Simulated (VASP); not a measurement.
# Cr in VASP: single point with r2SCAN

Aim: the single point of Cr with r2SCAN.

Everything below comes from runs of VASP 6.6.1. Logs are shortened: lines on timing, memory, paths and dates and some standing lists are left out, and cuts for length are marked.

## 1. The cell of the first run

The cell holds a slab with vacuum, 3 atoms: a = 2.450 Å, b = 2.450 Å, c = 20.002 Å, α = 90.00°, β = 90.00°, γ = 109.47°.

## 2. Single point, r2SCAN, collinear spin, ferromagnetic start

Input file POSCAR:

```
Cr
1.0
    2.4503953683      0.0000000000      0.0000000000
   -0.8167984561      2.3102549086      0.0000000000
    0.0000000000      0.0000000000     20.0015000000
Cr
3
Direct
    0.0000000000      0.0000000000      0.3999705302
    0.5000000000      0.5000000000      0.5000000000
    0.0000000000      0.0000000000      0.6000294698
```

Input file INCAR.step1:

```
PREC     = Accurate       # precision mode
ENCUT    = 500            # plane-wave cutoff, eV
ISMEAR   = -1             # smearing method
SIGMA    = 0.08           # smearing width, eV
LREAL    = False          # projectors in reciprocal space
LASPH    = True           # aspherical terms in the spheres
NELM     = 300            # most SCF steps
ISPIN    = 2              # spin polarisation
MAGMOM   = 2 2 2          # initial moments
LMAXMIX  = 4              # l up to which the mixer works
LDIPOL   = True         
IDIPOL   = 3            
DIPOL    = 0.5 0.5 0.500
NBANDS   = 29             # bands
GGA      = PE             # functional
ALGO     = Normal         # electronic algorithm
EDIFF    = 1E-5           # SCF threshold, eV
LWAVE    = True           # write WAVECAR
LCHARG   = False          # write CHGCAR
GGA_COMPAT= False        
NELMDL   = -8           
AMIX     = 0.1          
BMIX     = 1E-4         
AMIX_MAG = 0.4          
BMIX_MAG = 1E-4         
KPAR     = 4
```

Input file INCAR.step2:

```
PREC     = Accurate       # precision mode
ENCUT    = 500            # plane-wave cutoff, eV
EDIFF    = 1E-6           # SCF threshold, eV
ISMEAR   = -1             # smearing method
SIGMA    = 0.08           # smearing width, eV
LREAL    = False          # projectors in reciprocal space
LASPH    = True           # aspherical terms in the spheres
NELM     = 300            # most SCF steps
ALGO     = Normal         # electronic algorithm
ISIF     = 2              # what is computed and relaxed
LWAVE    = False          # write WAVECAR
LCHARG   = False          # write CHGCAR
ISPIN    = 2              # spin polarisation
MAGMOM   = 2 2 2          # initial moments
LORBIT   = 11             # projections on sites
LMAXMIX  = 4              # l up to which the mixer works
LDIPOL   = True         
IDIPOL   = 3            
DIPOL    = 0.5 0.5 0.500
METAGGA  = R2SCAN         # meta-GGA
LMIXTAU  = True         
NBANDS   = 29             # bands
ISTART   = 1            
GGA_COMPAT= False        
AMIX     = 0.1          
BMIX     = 1E-4         
AMIX_MAG = 0.4          
BMIX_MAG = 1E-4         
KPAR     = 4
```

Input file KPOINTS:

```
Automatic mesh
0
Gamma
  16 16 1
```

Potentials or basis: VASP PAW PBE potentials, release 64 (Cr_pv).

The run is started by

```sh
$ cat potpaw_PBE.64/Cr_pv/POTCAR > POTCAR
$ cp INCAR.step1 INCAR
$ mpirun -np 4 vasp_std > vasp.out
$ cp INCAR.step2 INCAR
$ mpirun -np 4 vasp_std > vasp.out
```

OUTCAR:

```text
PREC = Accurate
   ENCUT = 500
   EDIFF = 1E-6
   ISMEAR = -1
   LREAL = False
   LASPH = True
   NELM = 300
   ISIF = 2
   ISPIN = 2
   LORBIT = 11
   METAGGA = R2SCAN
   ISTART = 1
   AMIX = 0.1
   AMIX_MAG = 0.4

 ion  position               nearest neighbor table
   1  0.000  0.000  0.400-   2 2.45   2 2.45   2 2.83   2 2.83
   2  0.500  0.500  0.500-   1 2.45   3 2.45   1 2.45   3 2.45   1 2.83   3 2.83   1 2.83   3 2.83

   3  0.000  0.000  0.600-   2 2.45   2 2.45   2 2.83   2 2.83

  LATTYP: Found a base centered orthorhombic cell.
 ALAT       =     2.8294728509
 B/A-ratio  =     1.4142135624
 C/A-ratio  =     7.0689845966

  Lattice vectors:

 A1 = (   2.4503953683,   0.0000000000,   0.0000000000)
 A2 = (  -0.8167984561,   2.3102549086,   0.0000000000)
 A3 = (   0.0000000000,   0.0000000000,  20.0015000000)

Analysis of symmetry for initial positions (statically):
=====================================================================
 Subroutine PRICEL returns:
 Original cell was already a primitive cell.

 Routine SETGRP: Setting up the symmetry group for a
 base centered orthorhombic supercell.

 Subroutine GETGRP returns: Found  8 space group operations
 (whereof  8 operations were pure point group operations)
 out of a pool of  8 trial point group operations.

The static configuration has the point symmetry D_2h.

Analysis of symmetry for dynamics (positions and initial velocities):
=====================================================================
 Subroutine PRICEL returns:
 Original cell was already a primitive cell.

 Routine SETGRP: Setting up the symmetry group for a
 base centered orthorhombic supercell.

 Subroutine GETGRP returns: Found  8 space group operations
 (whereof  8 operations were pure point group operations)
 out of a pool of  8 trial point group operations.

The dynamic configuration has the point symmetry D_2h.

Analysis of structural, dynamic, and magnetic symmetry:
=====================================================================
 Subroutine PRICEL returns:
 Original cell was already a primitive cell.

 Routine SETGRP: Setting up the symmetry group for a
 base centered orthorhombic supercell.

 Subroutine GETGRP returns: Found  8 space group operations
 (whereof  8 operations were pure point group operations)
 out of a pool of  8 trial point group operations.

The overall configuration has the point symmetry D_2h.

 Subroutine INISYM returns: Found  8 space group operations
 (whereof  8 operations are pure point group operations),
 and found     1 'primitive' translations

----------------------------------------------------------------------------------------

                                     Primitive cell

  volume of cell :     113.2293

  direct lattice vectors                    reciprocal lattice vectors
     2.450395368  0.000000000  0.000000000     0.408097409  0.144284223  0.000000000
    -0.816798456  2.310254909  0.000000000     0.000000000  0.432852668  0.000000000
     0.000000000  0.000000000 20.001500000     0.000000000  0.000000000  0.049996250

  length of vectors
     2.450395368  2.450395368 20.001500000     0.432852668  0.432852668  0.049996250

  position of ions in fractional coordinates (direct lattice)
     0.000000000  0.000000000  0.399970530
     0.500000000  0.500000000  0.500000000
     0.000000000  0.000000000  0.600029470

  ion indices of the primitive-cell ions
   primitive index   ion index
                 1           1
                 2           2
                 3           3

----------------------------------------------------------------------------------------

 KPOINTS: Automatic mesh

Automatic generation of k-mesh.
 Grid dimensions read from file:
 generate k-points for:   16   16    1

 Generating k-lattice:

  Cartesian coordinates                     Fractional coordinates (reciprocal lattice)
     0.025506088  0.009017764  0.000000000     0.062500000  0.000000000  0.000000000
     0.000000000  0.027053292  0.000000000     0.000000000  0.062500000  0.000000000
     0.000000000  0.000000000  0.049996250     0.000000000  0.000000000  1.000000000

  Length of vectors
     0.027053292  0.027053292  0.049996250

  Shift w.r.t. Gamma in fractional coordinates (k-lattice)
     0.000000000  0.000000000  0.000000000

 Subroutine IBZKPT returns following result:
 ===========================================

 Found     73 irreducible k-points:

 Following reciprocal coordinates:
            Coordinates               Weight
  0.000000  0.000000  0.000000      1.000000
  0.062500  0.000000  0.000000      4.000000
  0.125000  0.000000  0.000000      4.000000
  0.187500  0.000000  0.000000      4.000000
  0.250000  0.000000  0.000000      4.000000
  0.312500 -0.000000  0.000000      4.000000
[... 16 lines left out ...]
 -0.125000  0.062500  0.000000      4.000000
 -0.062500  0.062500  0.000000      2.000000
 [... further k-points ...]
   k-points           NKPTS =     73   k-points in BZ     NKDIM =     73   number of bands    NBANDS=     29
   number of dos      NEDOS =    301   number of ions     NIONS =      3
   total plane-waves  NPLWV =  48600
   dimension x,y,z NGX =    18 NGY =   18 NGZ =  150
   dimension x,y,z NGXF=    36 NGYF=   36 NGZF=  300
   ions per type =               3
   NGX,Y,Z   is equivalent  to a cutoff of  12.21, 12.21, 12.47 a.u.
   NGXF,Y,Z  is equivalent  to a cutoff of  24.42, 24.42, 24.94 a.u.
 SYSTEM =  unknown system
   PREC   = accura    normal or accurate (medium, high low for compatibility)
   ISTART =      1    job   : 0-new  1-cont  2-samecut
   ICHARG =      0    charge: 1-file 2-atom 10-const
   ISPIN  =      2    spin polarized calculation?
   LNONCOLLINEAR =      F non collinear calculations
   LSORBIT =      F    spin-orbit coupling
   LASPH  =      T    aspherical Exc in radial PAW
   ENCUT  =  500.0 eV  36.75 Ry    6.06 a.u.   4.47  4.47 36.47*2*pi/ulx,y,z
   NELM   =    300;   NELMIN=  2; NELMDL=  0     # of ELM steps
   EDIFF  = 0.1E-05   stopping-criterion for ELM
   LREAL  =      F    real-space projection
   EDIFFG = 0.1E-04   stopping-criterion for IOM
   NSW    =      0    number of steps for IOM
   IBRION =     -1    ionic relax: 0-MD 1-quasi-New 2-CG
   NFREE  =      0    steps in history (QN), initial steepest desc. (CG)
   ISIF   =      2    stress and relaxation
   ISYM   =      2    0-nonsym 1-usesym 2-fastsym
   POTIM  = 0.5000    time-step for ionic-motion
   TEBEG  =    0.0;   TEEND  =   0.0 temperature during run
   PSTRESS=    0.0 pullay stress
   NELECT =      36.0000    total number of electrons
   NUPDOWN=      -1.0000    fix difference up-down
   EMIN   =  10.00;   EMAX   =-10.00  energy-range for DOS
   EFERMI =   0.00;   METHOD = LEGACY
   ISMEAR =    -1;   SIGMA  =   0.08  broadening in eV -4-tet -1-fermi 0-gaus
   EFERMI_NEDOS =   21; number of points for ismear=-14 and -15
   IALGO  =     38    algorithm
   IMIX   =      4    mixing-type and parameters
     AMIX     =   0.10;   BMIX     =  0.00
     AMIX_MAG =   0.40;   BMIX_MAG =  0.00
  volume/ion in A,a.u.               =      37.74       254.70
  Fermi-wavevector in a.u.,A,eV,Ry     =   1.117351  2.111486 16.986497  1.248472
  Thomas-Fermi vector in A             =   2.253973
   LORBIT       =     11    0 simple, 1 ext, 2 COOP (PROOUT), +10 PAW based schemes
   METAGGA = R2SCAN    functional components
   LHFCALC =     F    Hartree Fock is set to
   AEXX    =    0.0000 exact exchange contribution
   IVDW    =     0    specifies the selected vdW correction
   LEPSILON=     F    determine dielectric tensor
   LRPA    =     F    only Hartree local field effects (RPA)
 spin polarized calculation
  energy-cutoff  :      500.00
  volume of cell :      113.23
 maximum number of plane-waves:      2939
 NGX is ok and might be reduce to    18

 number of electron      35.9999973 magnetization      -0.0009937

 number of electron      35.9999973 magnetization       0.0017353

 dipolmoment           0.000000      0.000000      0.000000 electrons x Angstroem

 Free energy of the ion-electron system (eV)
  ---------------------------------------------------
  ext. energy  EPLUGINS =         0.00000000
  ---------------------------------------------------
  free energy    TOTEN  =       -41.84324626 eV

  energy without entropy =      -41.77297515  energy(sigma->0) =      -41.80811071

 E-fermi :   0.0033     XC(G=0):  -5.5346

 val. band max:       -0.0260918169   @ k =   0.5000   0.0000   0.0000
 cond. band min:       0.0051039679   @ k =   0.1875   0.1250   0.0000
 fundamental gap:      0.0311957848
 Fermi energy:         0.0032645646

 spin component 1

 k-point     1 :       0.0000    0.0000    0.0000
  band No.  band energies     occupation
      1     -45.1277      1.00000
      2     -44.7143      1.00000
      3     -44.5480      1.00000
      4     -44.3968      1.00000
      5     -44.3649      1.00000
      6     -44.2051      1.00000
[... 757 lines left out ...]
     28       2.4606      0.00000
     29       3.2043      0.00000

 [... further k-points ...]

 spin component 2

 k-point     1 :       0.0000    0.0000    0.0000
  band No.  band energies     occupation
      1     -45.1275      1.00000
      2     -44.7120      1.00000
      3     -44.5490      1.00000
      4     -44.3960      1.00000
      5     -44.3659      1.00000
      6     -44.2036      1.00000
[... 757 lines left out ...]
     28       2.4614      0.00000
     29       3.2015      0.00000

 [... further k-points ...]

------------------------ aborting loop because EDIFF is reached ----------------------------------------

 vacuum level on the upper side and lower side of the slab       (xc-potential included)        -0.016        -0.016

  FORCE on cell =-STRESS in cart. coord.  units (eV):
  Direction    XX          YY          ZZ          XY          YZ          ZX
  --------------------------------------------------------------------------------------
  -------------------------------------------------------------------------------------
  Total       -3.3904940     -3.2134516     -1.6554914      0.2503758      0.0000000      0.0000000
  in kB      -47.9749949    -45.4698706    -23.4249616      3.5427808      0.0000000      0.0000000
  external PRESSURE =     -38.9566090 kB  Pullay stress =       0.0000000 kB

 VOLUME and BASIS-vectors are now :
 -----------------------------------------------------------------------------
  energy-cutoff  :      500.00
  volume of cell :      113.23
      direct lattice vectors                 reciprocal lattice vectors
     2.450395368  0.000000000  0.000000000     0.408097409  0.144284223  0.000000000
    -0.816798456  2.310254909  0.000000000     0.000000000  0.432852668  0.000000000
     0.000000000  0.000000000 20.001500000     0.000000000  0.000000000  0.049996250

 POSITION                                       TOTAL-FORCE (eV/Angst)
 -----------------------------------------------------------------------------------
      0.00000      0.00000      8.00001         0.000000      0.000000      0.428950
      0.81680      1.15513     10.00075        -0.000000      0.000000      0.000000
      0.00000      0.00000     12.00149         0.000000     -0.000000     -0.428950
 -----------------------------------------------------------------------------------
    total drift:                                0.000000      0.000000      0.000000

  FREE ENERGIE OF THE ION-ELECTRON SYSTEM (eV)
  ---------------------------------------------------
  free  energy   TOTEN  =       -41.8432462616 eV

  energy  without entropy=      -41.7729751511  energy(sigma->0) =      -41.80811071

 vacuum level on the upper side and lower side of the slab         5.000         5.000

 total charge

# of ion       s       p       d       tot
------------------------------------------
    1        0.719   6.312   4.150  11.181
    2        0.685   6.423   4.205  11.313
    3        0.719   6.312   4.150  11.181
--------------------------------------------------
tot          2.123  19.047  12.505  33.674

 magnetization (x)

# of ion       s       p       d       tot
------------------------------------------
    1        0.000   0.000   0.001   0.001
    2       -0.000  -0.000  -0.001  -0.001
    3        0.000   0.000   0.001   0.001
--------------------------------------------------
tot          0.000   0.000   0.002   0.002
```

Run time: 4.3 min. Hardware: 4 MPI ranks of AMD EPYC 9R45 (Zen 5), shared host; peak memory 0.46 GiB.

What came out:

```yaml
Free_energy: -41.8432 eV
Largest_force: 0.429 eV/Å
Band_gap_on_the_k_mesh: zero (filled and empty bands overlap)
Net_moment: 0.00 μB per cell
Valence_electrons_inside_the_program's_atomic_spheres: Cr 11.18, 11.31 (each value once)
```

Forces in eV/Å, atoms in the order of the input:
```
Cr   0.000  0.000  0.429
Cr   0.000  0.000  0.000
Cr   0.000  0.000 -0.429
```

Levels at points of the mesh, in eV from the Fermi level:
Spin up:
| k point | band 16 | band 17 | band 18 | band 19 | band 20 | band 21 |
| --- | --- | --- | --- | --- | --- | --- |
| (0.00, 0.00, 0.00) | -1.13 | -0.97 | -0.53 | -0.36 | 0.59 | 1.13 |
| (0.50, 0.00, 0.00) | -1.14 | -0.03 | 1.17 | 1.35 | 1.42 | 1.62 |
| (0.50, 0.50, 0.00) | -0.09 | 0.20 | 0.81 | 0.97 | 1.79 | 1.96 |
Spin down:
```tsv
k point	band 15	band 16	band 17	band 18	band 19	band 20	band 21	band 22
(0.00, 0.00, 0.00)	-1.14	-1.13	-0.97	-0.53	-0.36	0.59	1.14	1.17
(0.50, 0.00, 0.00)	-2.16	-1.14	-0.03	1.17	1.35	1.42	1.63	1.63
(0.50, 0.50, 0.00)	-1.92	-0.09	0.20	0.81	0.97	1.79	1.97	2.64
```

Caveat: the moments typed at the start vanished in this run; the PAW data sets were made with another functional, which shifts forces and pressure a little.

The gap in the log of VASP goes by the Fermi energy; the results here count the filled bands.